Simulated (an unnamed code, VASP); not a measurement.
**Ti3HS3: VASP beside the unnamed code**

The input INCAR:

```
ALGO = Normal
EDIFF = 1E-6
ENCUT = 520
GGA = PE
ISIF = 2
ISMEAR = 0
ISPIN = 2
IVDW = 12
LASPH = T
LCHARG = T
LELF = T
LMAXMIX = 4
LORBIT = 11
LREAL = F
LVHAR = T
LWAVE = F
MAGMOM = 1 1 1 0 0 0 0
NBANDS = 40
NELM = 150
PREC = Accurate
SIGMA = 0.1
```

KPOINTS

```
k-points
0
Gamma
  6 6 6
```

Contents of POSCAR:

```
Ti3HS3
1.0
    1.6951029694      0.9786681557      8.7911473811
   -1.6951029694      0.9786681557      8.7911473811
    0.0000000000     -1.9573363113      8.7911473811
Ti S H
3 3 1
Direct
    0.5000000000      0.5000000000      0.5000000000
    0.3820432790      0.3820432790      0.3820432790
    0.6179567210      0.6179567210      0.6179567210
    0.0000000000      0.0000000000      0.0000000000
    0.2233561171      0.2233561171      0.2233561171
    0.7766438829      0.7766438829      0.7766438829
    0.1111111111      0.1111111111      0.1111111111
```

Input for the unnamed code:

```yaml
crystal:
  lattice:
    - [1.6951029694, 0.9786681557, 8.7911473811]
    - [-1.6951029694, 0.9786681557, 8.7911473811]
    - [0.0, -1.9573363113, 8.7911473811]
  atoms:
    - { symbol: Ti, position: [0.5, 0.5, 0.5], spin: 1.0 }
    - { symbol: Ti, position: [0.382043279, 0.382043279, 0.382043279], spin: 1.0 }
    - { symbol: Ti, position: [0.617956721, 0.617956721, 0.617956721], spin: 1.0 }
    - { symbol: S, position: [0.0, 0.0, 0.0] }
    - { symbol: S, position: [0.2233561171, 0.2233561171, 0.2233561171] }
    - { symbol: S, position: [0.7766438829, 0.7766438829, 0.7766438829] }
    - { symbol: H, position: [0.1111111111, 0.1111111111, 0.1111111111] }
basis:
  ecutwfc: 420
kpoints:
  mp_grid: { grid: [6, 6, 6] }
hamiltonian:
  xc: pbe
  dispersion: d3bj
scf:
  occupations: { method: gaussian, width: 0.1 }
  lower_state_search: "off"
output:
  forces: true
  stress: true
  eigenvalues: true
  populations: true
magnetization:
  spin_polarized: true
```

Alike in both runs: task single point; functional PBE; dispersion D3(BJ); k mesh 6 × 6 × 6; occupations gaussian, width 0.1 eV; collinear spin.

|  | VASP | unnamed code |
| --- | --- | --- |
| version | VASP 6.6.1 | unnamed code |
| potentials or method | VASP PAW PBE potentials, release 64 (Ti_sv, S, H), cutoff 520 eV | scalar-relativistic, plane waves, PAW |
| valence electrons in the cell | 55 | 55 |

The unnamed code gave:

```
gap on the k mesh at the Fermi level (eV)                     : none
pressure (GPa)                                                : 3.5
traceless stress, the component that is largest in VASP (GPa) : -1.12
rms of the force components (eV/Å)                            : 0.246
net moment per atom (μB)                                      : 0.00
```

Question: What did VASP give for the same quantities?

Answer: gap on the k mesh at the Fermi level (eV): none; pressure (GPa): 3.6; traceless stress, the component that is largest in VASP (GPa): -1.12; rms of the force components (eV/Å): 0.249; net moment per atom (μB): 0.00.

Atom by atom the forces differ by 0.005 eV/Å (rms over components). A gap of «none» marks a metal or a gap that the smearing closes. The unnamed code's warnings: seeded moment not kept.

How long it took:

|  | VASP | unnamed code |
| --- | --- | --- |
| wall time | not given | 11 s |
| run on | 1 core | 2 threads |
| processor | Intel Xeon Platinum 8375C (Ice Lake) | Intel Xeon Platinum 8581C (Emerald Rapids) |
| launch command | `mpirun -np 1 vasp_std > vasp.out` | `dft run input.yaml --threads 2 --pin off --max-ram 5120MiB --backend cpu --events-out ev --progress --plain --runs-dir out` |

Each run was timed once on a host shared with other jobs, which can slow it. A time includes anything else that the run computed. The unnamed code was a development build.
